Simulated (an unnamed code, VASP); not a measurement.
WSe2 in VASP and in the unnamed code

```
Se W
1.0
     3.24328    0.00000    0.00000
    -1.62164    2.80876    0.00000
     0.00000    0.00000   26.14000
Se W
2 1
Direct
  0.66667 0.33333 0.28316
  0.66667 0.33333 0.41173
  0.33333 0.66667 0.34744
```

Alike in both runs: task single point; functional PBEsol; dispersion D4; k mesh 12 × 12 × 1; occupations gaussian, width 0.04 eV; no spin polarisation.

|  | VASP | unnamed code |
| --- | --- | --- |
| version | VASP 6.6.1 | unnamed code |
| potentials or method | VASP PAW PBE potentials, release 64 (Se, W_sv), cutoff 400 eV | scalar-relativistic, plane waves, PAW |
| valence electrons in the cell | 26 | 46 |

The unnamed code gave:

- gap on the k mesh at the Fermi level (eV): 1.65
- least direct gap on the mesh (eV): 1.80
- rms of the force components (eV/Å): 0.002

Question: Estimate VASP's values.

Answer: gap on the k mesh at the Fermi level (eV): 1.65; least direct gap on the mesh (eV): 1.80; rms of the force components (eV/Å): 0.030.

VASP's potentials were made for PBE, not for PBEsol, and the unnamed code warns of the same on its side. VASP's potentials hold 26 valence electrons a cell and the unnamed code's 46, so a difference there can come from the potentials and not from the codes. The unnamed code's warnings: xc potential rough in thin density.

Neither program's run includes spin-orbit coupling.

Time and hardware:

- unnamed code: 5.6 s of wall time on 2 threads of an Intel Xeon 6975P-C (Granite Rapids), started by `dft run input.yaml --threads 2 --pin off --max-ram 5120MiB --backend cpu --events-out ev --progress --plain --runs-dir out`.

Each time is that of a single run on a host shared with other jobs, which can slow it. A time includes anything else that the run computed. The unnamed code was a development build. These times show the scale of the cost.
